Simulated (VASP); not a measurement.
# GaN (P1) in VASP: single point with PBE

Aim: the single point of GaN with PBE.

All numbers are computed with VASP 6.6.1; they aren't measurements. Logs are shortened: lines on timing, memory, paths and dates and some standing lists are left out, and cuts for length are marked.

## 1. The cell of the first run

The typed cell holds 16 atoms: a = 5.869 Å, b = 6.485 Å, c = 7.132 Å, α = 61.73°, β = 54.92°, γ = 63.60°.

## 2. Single point, PBE (atoms moved at random and the cell strained at random)

Contents of INCAR:

```
ALGO = Normal
EDIFF = 1E-7
ENCUT = 520
GGA = PE
ISIF = 2
ISMEAR = 0
LASPH = T
LCHARG = T
LELF = T
LREAL = Auto
LVHAR = T
LWAVE = F
NBANDS = 86
NELM = 60
PREC = Accurate
SIGMA = 0.05
```

Contents of KPOINTS:

```
k-points
0
Gamma
  4 4 4
```

Contents of POSCAR:

```
GaN
1.0
   -4.5156641400     -3.7314406008      0.3660696505
    0.1886669927     -4.2861772440      4.8624155956
   -5.1425448544      0.2608110640      4.9345596669
Ga N
8 8
Direct
    0.4735647080      0.4748155792      0.0423358017
    0.0458490843      0.4765086089      0.0278117525
    0.5142027536     -0.0235791788      0.0092149067
    0.0287327965      0.0458841034     -0.0543374597
    0.5447304515      0.4666131499      0.5018663081
   -0.0191958713      0.5092972882      0.5344233897
    0.4631138867      0.0341954390      0.4290344234
    0.0426977846     -0.0218204632      0.4748984052
    0.3646154216      0.3591861928      0.4113627128
    0.8941231096      0.3827445146      0.2756234222
    0.3798822339      0.9286688014      0.3723553971
    0.8580862231      0.8289781185      0.4236032588
    0.3480942957      0.3994496076      0.8370666593
    0.8579585440      0.3581370356      0.9409960349
    0.3318581350      0.9055272591      0.8810677027
    0.8716864431      0.8753939439      0.8926772845
```

Potentials or basis: VASP PAW PBE potentials, release 64 (Ga_d, N).

Run with:

```bash
> cat potpaw_PBE.64/Ga_d/POTCAR potpaw_PBE.64/N/POTCAR > POTCAR
> mpirun -np 1 vasp_std > vasp.out
```

OUTCAR:

```text
EDIFF = 1E-7
   ENCUT = 520
   GGA = PE
   ISIF = 2
   ISMEAR = 0
   LASPH = T
   LREAL = Auto
   NELM = 60
   PREC = Accurate

 ion  position               nearest neighbor table
   1  0.474  0.475  0.042-  14 1.82   9 2.13  13 2.27   2 2.57   7 2.88
   2  0.046  0.477  0.028-  10 1.39  13 1.53  14 2.04  16 2.25   1 2.57
   3  0.514  0.976  0.009-  16 1.68  15 2.04  11 2.13   8 2.85
   4  0.029  0.046  0.946-  15 1.49  14 1.81  16 1.98
   5  0.545  0.467  0.502-  10 1.77  13 1.88   9 1.97   6 2.84
   6  0.981  0.509  0.534-  12 1.79   9 1.84  14 2.33   5 2.84
   7  0.463  0.034  0.429-  11 1.29   9 1.88  12 2.09   8 2.47   1 2.88
   8  0.043  0.978  0.475-  11 1.60  12 1.99   7 2.47   3 2.85
   9  0.365  0.359  0.411-   6 1.84   7 1.88   5 1.97   1 2.13
  10  0.894  0.383  0.276-   2 1.39   5 1.77
  11  0.380  0.929  0.372-   7 1.29   8 1.60   3 2.13
  12  0.858  0.829  0.424-   6 1.79   8 1.99   7 2.09
  13  0.348  0.399  0.837-   2 1.53   5 1.88   1 2.27
  14  0.858  0.358  0.941-   4 1.81   1 1.82   2 2.04   6 2.33
  15  0.332  0.906  0.881-   4 1.49   3 2.04
  16  0.872  0.875  0.893-   3 1.68   4 1.98   2 2.25

  LATTYP: Found a triclinic cell.
 ALAT       =     5.8693167040
 B/A-ratio  =     3.8105547710
 C/A-ratio  =     1.1127572626
 COS(alpha) =     0.0012019772
 COS(beta)  =     0.4572333792
 COS(gamma) =     0.8618518505

  Lattice vectors:

 A1 = (   4.5156641400,   3.7314406008,  -0.3660696505)
 A2 = (   8.0271135802,  20.0274873544,  -5.8884804758)
 A3 = (   4.7043311327,  -0.5547366432,   4.4963459451)

Analysis of symmetry for initial positions (statically):
=====================================================================
 Subroutine PRICEL returns:
 Original cell was already a primitive cell.

 Routine SETGRP: Setting up the symmetry group for a
 triclinic supercell.

 Subroutine GETGRP returns: Found  1 space group operations
 (whereof  1 operations were pure point group operations)
 out of a pool of  2 trial point group operations.

The static configuration has the point symmetry C_1 .

Analysis of symmetry for dynamics (positions and initial velocities):
=====================================================================
 Subroutine PRICEL returns:
 Original cell was already a primitive cell.

 Routine SETGRP: Setting up the symmetry group for a
 triclinic supercell.

 Subroutine GETGRP returns: Found  1 space group operations
 (whereof  1 operations were pure point group operations)
 out of a pool of  2 trial point group operations.

The dynamic configuration has the point symmetry C_1 .

 Subroutine INISYM returns: Found  1 space group operations
 (whereof  1 operations are pure point group operations),
 and found     1 'primitive' translations

----------------------------------------------------------------------------------------

                                     Primitive cell

  volume of cell :     189.9632

  direct lattice vectors                    reciprocal lattice vectors
    -4.515664140 -3.731440601  0.366069651    -0.118015329 -0.136532651 -0.115773227
     0.188666993 -4.286177244  4.862415596     0.097431985 -0.107390720  0.107214640
    -5.142544854  0.260811064  4.934559667    -0.087252562  0.115949307  0.105593804

  length of vectors
     5.869316704  6.484596828  7.131876969     0.214411340  0.180335070  0.179463931

  position of ions in fractional coordinates (direct lattice)
     0.473564708  0.474815579  0.042335802
     0.045849084  0.476508609  0.027811752
     0.514202754  0.976420821  0.009214907
     0.028732797  0.045884103  0.945662540
     0.544730452  0.466613150  0.501866308
     0.980804129  0.509297288  0.534423390
[... 8 lines left out ...]
     0.331858135  0.905527259  0.881067703
     0.871686443  0.875393944  0.892677285

  ion indices of the primitive-cell ions
   primitive index   ion index
                 1           1
                 2           2
                 3           3
                 4           4
                 5           5
                 6           6
[... 8 lines left out ...]
                15          15
                16          16

----------------------------------------------------------------------------------------

 KPOINTS: k-points

Automatic generation of k-mesh.
 Grid dimensions read from file:
 generate k-points for:    4    4    4

 Generating k-lattice:

  Cartesian coordinates                     Fractional coordinates (reciprocal lattice)
    -0.029503832 -0.034133163 -0.028943307     0.250000000  0.000000000  0.000000000
     0.024357996 -0.026847680  0.026803660    -0.000000000  0.250000000 -0.000000000
    -0.021813140  0.028987327  0.026398451     0.000000000  0.000000000  0.250000000

  Length of vectors
     0.053602835  0.045083768  0.044865983

  Shift w.r.t. Gamma in fractional coordinates (k-lattice)
     0.000000000  0.000000000  0.000000000

 Subroutine IBZKPT returns following result:
 ===========================================

 Found     36 irreducible k-points:

 Following reciprocal coordinates:
            Coordinates               Weight
  0.000000  0.000000  0.000000      1.000000
  0.250000  0.000000  0.000000      2.000000
  0.500000  0.000000  0.000000      1.000000
 -0.000000  0.250000  0.000000      2.000000
  0.250000  0.250000  0.000000      2.000000
  0.500000  0.250000 -0.000000      2.000000
[... 16 lines left out ...]
  0.000000 -0.250000  0.250000      2.000000
  0.250000 -0.250000  0.250000      2.000000
 [... further k-points ...]
   k-points           NKPTS =     36   k-points in BZ     NKDIM =     36   number of bands    NBANDS=     86
   number of dos      NEDOS =    301   number of ions     NIONS =     16
   total plane-waves  NPLWV = 124416
   dimension x,y,z NGX =    48 NGY =   48 NGZ =   54
   dimension x,y,z NGXF=    96 NGYF=   96 NGZF=  108
   ions per type =               8   8
   NGX,Y,Z   is equivalent  to a cutoff of  13.60, 12.31, 12.59 a.u.
   NGXF,Y,Z  is equivalent  to a cutoff of  27.19, 24.61, 25.18 a.u.
 SYSTEM =  unknown system
   PREC   = accura    normal or accurate (medium, high low for compatibility)
   ISTART =      0    job   : 0-new  1-cont  2-samecut
   ICHARG =      2    charge: 1-file 2-atom 10-const
   ISPIN  =      1    spin polarized calculation?
   LNONCOLLINEAR =      F non collinear calculations
   LSORBIT =      F    spin-orbit coupling
   LASPH  =      T    aspherical Exc in radial PAW
   ENCUT  =  520.0 eV  38.22 Ry    6.18 a.u.  10.91 12.06 13.26*2*pi/ulx,y,z
   NELM   =     60;   NELMIN=  2; NELMDL= -5     # of ELM steps
   EDIFF  = 0.1E-06   stopping-criterion for ELM
   LREAL  =      T    real-space projection
   EDIFFG = 0.1E-05   stopping-criterion for IOM
   NSW    =      0    number of steps for IOM
   IBRION =     -1    ionic relax: 0-MD 1-quasi-New 2-CG
   NFREE  =      0    steps in history (QN), initial steepest desc. (CG)
   ISIF   =      2    stress and relaxation
   ISYM   =      2    0-nonsym 1-usesym 2-fastsym
   POTIM  = 0.5000    time-step for ionic-motion
   TEBEG  =    0.0;   TEEND  =   0.0 temperature during run
   PSTRESS=    0.0 pullay stress
   NELECT =     144.0000    total number of electrons
   NUPDOWN=      -1.0000    fix difference up-down
   EMIN   =  10.00;   EMAX   =-10.00  energy-range for DOS
   EFERMI =   0.00;   METHOD = LEGACY
   ISMEAR =     0;   SIGMA  =   0.05  broadening in eV -4-tet -1-fermi 0-gaus
   EFERMI_NEDOS =   21; number of points for ismear=-14 and -15
   IALGO  =     38    algorithm
   IMIX   =      4    mixing-type and parameters
     AMIX     =   0.40;   BMIX     =  1.00
     AMIX_MAG =   1.60;   BMIX_MAG =  1.00
  volume/ion in A,a.u.               =      11.87        80.12
  Fermi-wavevector in a.u.,A,eV,Ry     =   1.492700  2.820794 30.315862  2.228153
  Thomas-Fermi vector in A             =   2.605194
   LORBIT       =      0    0 simple, 1 ext, 2 COOP (PROOUT), +10 PAW based schemes
   GGA     = PE    functional components
   LHFCALC =     F    Hartree Fock is set to
   AEXX    =    0.0000 exact exchange contribution
   IVDW    =     0    specifies the selected vdW correction
   LEPSILON=     F    determine dielectric tensor
   LRPA    =     F    only Hartree local field effects (RPA)
 non-spin polarized calculation
 Gauss-broadening in eV      SIGMA  =   0.05
  energy-cutoff  :      520.00
  volume of cell :      189.96
 maximum number of plane-waves:      5138
 NGX is ok and might be reduce to    48
   NGX = 21   NGY = 25   NGZ = 27

 number of electron     144.0000003 magnetization

 Free energy of the ion-electron system (eV)
  ---------------------------------------------------
  ext. energy  EPLUGINS =         0.00000000
  ---------------------------------------------------
  free energy    TOTEN  =       -67.14677490 eV

  energy without entropy =      -67.14586583  energy(sigma->0) =      -67.14632037

 E-fermi :   5.7771     XC(G=0): -11.4090

 val. band max:        5.7215712735   @ k =  -0.0000   0.5000   0.0000
 cond. band min:       5.8035897877   @ k =   0.0000   0.0000   0.0000
 fundamental gap:      0.0820185142
 Fermi energy:         5.7770903686

 k-point     1 :       0.0000    0.0000    0.0000
  band No.  band energies     occupation
      1     -14.9091      2.00000
      2     -12.8837      2.00000
      3     -11.2776      2.00000
      4     -11.1216      2.00000
      5     -11.0220      2.00000
      6     -10.6738      2.00000
[... 76 lines left out ...]
     83      12.2235      0.00000
     84      12.4732      0.00000

 k-point     2 :       0.2500    0.0000    0.0000
  band No.  band energies     occupation
      1     -14.9017      2.00000
      2     -12.8124      2.00000
      3     -11.3019      2.00000
      4     -11.1057      2.00000
      5     -11.0143      2.00000
      6     -10.6439      2.00000
[... 1903 lines left out ...]
     83      11.5105      0.00000
     84      11.6592      0.00000

 k-point    24 :       0.2500   -0.2500    0.2500
  band No.  band energies     occupation
      1     -14.8993      2.00000
      2     -12.8669      2.00000
      3     -11.2184      2.00000
      4     -11.1103      2.00000
      5     -11.0132      2.00000
      6     -10.6295      2.00000
[... 76 lines left out ...]
     83      11.6910      0.00000
     84      11.8906      0.00000

 [... further k-points ...]

 [bands above 84 left out]

------------------------ aborting loop because EDIFF is reached ----------------------------------------

  FORCE on cell =-STRESS in cart. coord.  units (eV):
  Direction    XX          YY          ZZ          XY          YZ          ZX
  --------------------------------------------------------------------------------------
  -------------------------------------------------------------------------------------
  Total       45.6728753     75.9241990     68.3752282     42.1071812     19.0070699     -0.7266011
  in kB      385.2116968    640.3557765    576.6866549    355.1381124    160.3084019     -6.1282599
  external PRESSURE =     534.0847094 kB  Pullay stress =       0.0000000 kB

 VOLUME and BASIS-vectors are now :
 -----------------------------------------------------------------------------
  energy-cutoff  :      520.00
  volume of cell :      189.96
      direct lattice vectors                 reciprocal lattice vectors
    -4.515664140 -3.731440601  0.366069651    -0.118015329 -0.136532651 -0.115773227
     0.188666993 -4.286177244  4.862415596     0.097431985 -0.107390720  0.107214640
    -5.142544854  0.260811064  4.934559667    -0.087252562  0.115949307  0.105593804

 POSITION                                       TOTAL-FORCE (eV/Angst)
 -----------------------------------------------------------------------------------
     -2.26659     -3.79118      2.69102         1.363887     -1.777820      1.141196
     -0.26016     -2.20623      2.47101        17.834810    -12.809994     -3.520603
     -2.18514     -6.10143      4.98147         4.574740      2.322182      0.734265
     -4.98420     -0.05724      4.90005        10.444232      7.280756      8.046308
     -4.95266     -3.90172      4.94477         0.554339      1.448602      1.047230
     -7.08119     -5.70337      5.47260        -0.525246      1.196049      0.951596
[... 8 lines left out ...]
     -5.85865     -4.88977      8.87221       -14.531231     -5.790539     -9.502286
     -8.36172     -6.77192      8.98060        -1.917137     -3.239431     -3.130657
 -----------------------------------------------------------------------------------
    total drift:                               -0.002999      0.006208      0.002527

  FREE ENERGIE OF THE ION-ELECTRON SYSTEM (eV)
  ---------------------------------------------------
  free  energy   TOTEN  =       -67.1467749011 eV

  energy  without entropy=      -67.1458658339  energy(sigma->0) =      -67.14632037
```

Wall time 13 min (1 thread of Intel Xeon 6975P-C (Granite Rapids), shared host); peak memory 0.56 GiB.

Results:

| Quantity | Value |
| --- | --- |
| Free energy | -67.1468 eV |
| Pressure | 53.4 GPa |
| Largest force | 51.632 eV/Å |
| Band gap on the k mesh | 0.08 eV, indirect (least direct gap 0.19 eV) |

Forces on the atoms (eV/Å):
```
Ga    1.364  -1.778   1.141
Ga   17.835 -12.810  -3.521
Ga    4.575   2.322   0.734
Ga   10.444   7.281   8.046
Ga    0.554   1.449   1.047
Ga   -0.525   1.196   0.952
Ga  -29.046 -29.483  30.869
Ga    7.243   9.096   3.873
N     1.225  -0.537  -0.194
N   -15.414  20.240  15.180
N    20.480  23.485 -35.382
N     0.925  -1.771   1.608
N    -6.014  -8.941 -10.710
N     2.802  -0.718  -1.011
N   -14.531  -5.791  -9.502
N    -1.917  -3.239  -3.131
```

Stress tensor (GPa, compression positive):
```
38.52 35.51 -0.61
35.51 64.04 16.03
-0.61 16.03 57.67
```

Caveat: the cell differs from its parent crystal (atoms moved at random and the cell strained at random); forces of over 1 eV/Å act on the atoms, so gaps and moduli don't describe the material at rest. A k mesh can miss the band edges.
